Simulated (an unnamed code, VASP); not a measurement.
AlNi in VASP and in the unnamed code

File INCAR:

```
  PREC = Accurate
  ENCUT = 520
  EDIFF = 1E-7
  ISMEAR = 0
  SIGMA = 0.15
  LREAL = False
  LASPH = True
  NELM = 100
  ALGO = Fast
  ISIF = 2
  LWAVE = False
  LCHARG = True
  GGA = PE
  LELF = True
  LVHAR = True
  NBANDS = 14
```

The input KPOINTS:

```
Automatic mesh
0
Gamma
  16 16 16
```

Contents of POSCAR:

```
AlNi
1.0
    1.8929072105     -1.8928758863      0.0000000000
    2.1175930285      2.1175654224      0.0000000000
    0.0000000000      0.0000000000      2.9004437058
Al Ni
1 1
Direct
    0.0000000000      0.0000000000      0.0000000000
    0.5000000000      0.5000000000      0.5000000000
```

Input for the unnamed code:

```yaml
crystal:
  lattice:
    - [1.8929072105, -1.8928758863, 0.0]
    - [2.1175930285, 2.1175654224, 0.0]
    - [0.0, 0.0, 2.9004437058]
  atoms:
    - { symbol: Al, position: [0.0, 0.0, 0.0] }
    - { symbol: Ni, position: [0.5, 0.5, 0.5] }
basis:
  ecutwfc: 520.0
kpoints:
  mp_grid: { grid: [16, 16, 16] }
hamiltonian:
  xc: pbe
  pseudopotentials: { kind: paw, paw: { folder: soft_1 } }
scf:
  occupations: { method: gaussian, width: 0.15 }
output:
  forces: true
  stress: true
  eigenvalues: true
```

Change from the starting cell: normal strain along x -0.0733, normal strain along y +0.0367.

Alike in both runs: task single point; functional PBE; k mesh 16 × 16 × 16; occupations gaussian, width 0.15 eV; no spin polarisation.

|  | VASP | unnamed code |
| --- | --- | --- |
| version | VASP 6.6.1 | unnamed code |
| potentials or method | VASP PAW PBE potentials, release 64 (Al, Ni) | scalar-relativistic, plane waves, PAW |
| plane-wave cutoff (eV) | 520 | 520 |
| valence electrons in the cell | 13 | 21 |

VASP gave:

```
gap on the k mesh at the Fermi level (eV)                     : none
pressure (GPa)                                                : 7.7
traceless stress, the component that is largest in VASP (GPa) : -5.67
```

Q: Estimate the unnamed code's values.

A: gap on the k mesh at the Fermi level (eV): none; pressure (GPa): 7.7; traceless stress, the component that is largest in VASP (GPa): -5.58.

A gap of «none» marks a metal or a gap that the smearing closes. The functional is the same, so the differences come from potentials, cutoffs and numerics. VASP's potentials hold 13 valence electrons a cell and the unnamed code's 21, so a difference there can come from the potentials and not from the codes. The unnamed code's warnings: near symmetry operations not taken.

Run times:

- unnamed code: 27 s of wall time on 2 threads of an Arm Neoverse N1, started by `dft run input.yaml --threads 2 --pin off --max-ram 4096MiB --backend cpu --events-out ev --progress --plain --runs-dir out`.

Each time is that of a single run on a host shared with other jobs, which can slow it. A time includes anything else that the run computed. The unnamed code was a development build. These times show the scale of the cost.
